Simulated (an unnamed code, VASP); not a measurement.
# SiC: VASP beside the unnamed code

```
CELL_PARAMETERS angstrom
0.00000 2.18423 2.15665
2.18423 0.00000 2.15665
2.18423 2.18423 0.00000
ATOMIC_POSITIONS crystal
Si 0.00000 0.00000 0.00000
C 0.25000 0.25000 0.25000
```

Alike in both runs: task single point; functional PBEsol; k mesh 10 × 10 × 10; no spin polarisation.

|  | VASP | unnamed code |
| --- | --- | --- |
| version | VASP 6.6.1 | unnamed code |
| potentials or method | VASP PAW PBE potentials, release 64 (Si, C) | scalar-relativistic, plane waves, PAW |
| plane-wave cutoff (eV) | 600 | 420 |
| occupations | gaussian, width 0.01 eV | fixed |
| valence electrons in the cell | 8 | 8 |

|  | VASP | unnamed code | unnamed code less VASP |
| --- | --- | --- | --- |
| gap on the k mesh at the Fermi level (eV) | 1.10 | 1.11 | +0.010 |
| least direct gap on the mesh (eV) | 4.43 | 4.44 | +0.009 |
| pressure (GPa) | 1.3 | 1.0 | -0.23 |
| traceless stress, the component that is largest in VASP (GPa) | 2.08 | 2.08 | -0.001 |

VASP's potentials were made for PBE, not for PBEsol.

How long it took:

- unnamed code: 0.82 s of wall time on 4 threads of an Intel Xeon 6975P-C (Granite Rapids), started by `dft run input.yaml --threads 4 --pin off --max-ram 8192MiB --backend cpu --events-out ev --progress --plain --runs-dir out`.

Each time is that of a single run on a host shared with other jobs, which can slow it. A time includes anything else that the run computed. The unnamed code was a development build.
